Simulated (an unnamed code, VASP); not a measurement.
## Two plane-wave programs on As2I

Contents of INCAR:

```
PREC = Accurate ; ENCUT = 600
EDIFF = 1E-6 ; ISMEAR = 0
SIGMA = 0.1 ; LREAL = F
LASPH = T ; NELM = 60
ALGO = Normal ; ISIF = 3
LWAVE = F ; LCHARG = F
GGA = PE ; IBRION = 2
NSW = 100 ; EDIFFG = -0.01
```

Contents of KPOINTS:

```
Automatic mesh
0
Gamma
  12 12 12
```

The input POSCAR:

```
As2I
1.0
    1.8278750399      1.0553241463      7.5005445972
   -1.8278750399      1.0553241463      7.5005445972
    0.0000000000     -2.1106482927      7.5005445972
As I
2 1
Direct
    0.8030478456      0.8030478456      0.8030478456
    0.1969521544      0.1969521544      0.1969521544
    0.0000000000      0.0000000000      0.0000000000
```

Input for the unnamed code:

```yaml
crystal:
  lattice:
    - [1.8278750399, 1.0553241463, 7.5005445972]
    - [-1.8278750399, 1.0553241463, 7.5005445972]
    - [0.0, -2.1106482927, 7.5005445972]
  atoms:
    - { symbol: As, position: [0.8030478456, 0.8030478456, 0.8030478456] }
    - { symbol: As, position: [0.1969521544, 0.1969521544, 0.1969521544] }
    - { symbol: I, position: [0.0, 0.0, 0.0] }
basis:
  ecutwfc: 420
kpoints:
  mp_grid: { grid: [12, 12, 12] }
hamiltonian:
  xc: pbe
scf:
  occupations: { method: gaussian, width: 0.1 }
output:
  forces: true
  stress: true
  eigenvalues: true
relax:
  adjacent_minimum: "off"
  f_tol: 0.01
  max_steps: 80
  cell: { stress_tol: 0.05 }
```

Alike in both runs: task relaxation of cell and atoms; functional PBE; k mesh 12 × 12 × 12; occupations gaussian, width 0.1 eV; no spin polarisation.

|  | VASP | unnamed code |
| --- | --- | --- |
| version | VASP 6.6.1 | unnamed code |
| potentials or method | VASP PAW PBE potentials, release 64 (As, I) | scalar-relativistic, plane waves, PAW |
| plane-wave cutoff (eV) | 600 | 420 |
| valence electrons in the cell | 17 | 47 |

The unnamed code gave:

```
gap on the k mesh at the Fermi level, each at its own relaxed structure (eV)  : none
relaxed volume (Å³/atom)                                                      : 29.37
relaxed length of the cell vector where the two differ most in proportion (Å) : 7.990
```

Q: What did VASP give for the same quantities?

A: gap on the k mesh at the Fermi level, each at its own relaxed structure (eV): none; relaxed volume (Å³/atom): 29.40; relaxed length of the cell vector where the two differ most in proportion (Å): 7.980.

A gap of «none» marks a metal or a gap that the smearing closes. VASP's potentials hold 17 valence electrons a cell and the unnamed code's 47, so a difference there can come from the potentials and not from the codes.

Spin-orbit coupling is off throughout.

Time and hardware:

- unnamed code: 89 s of wall time on 1 thread of an Intel Xeon at 2.6 GHz (Ice Lake), started by `dft run input.yaml --threads 1 --pin off --max-ram 2560MiB --backend cpu --events-out ev --progress --plain --runs-dir out`.

Each run was timed once on a shared host, so it is rough. The unnamed code's time covers its whole relaxation, of 5 steps. The unnamed code was a development build. These times show the scale of the cost.
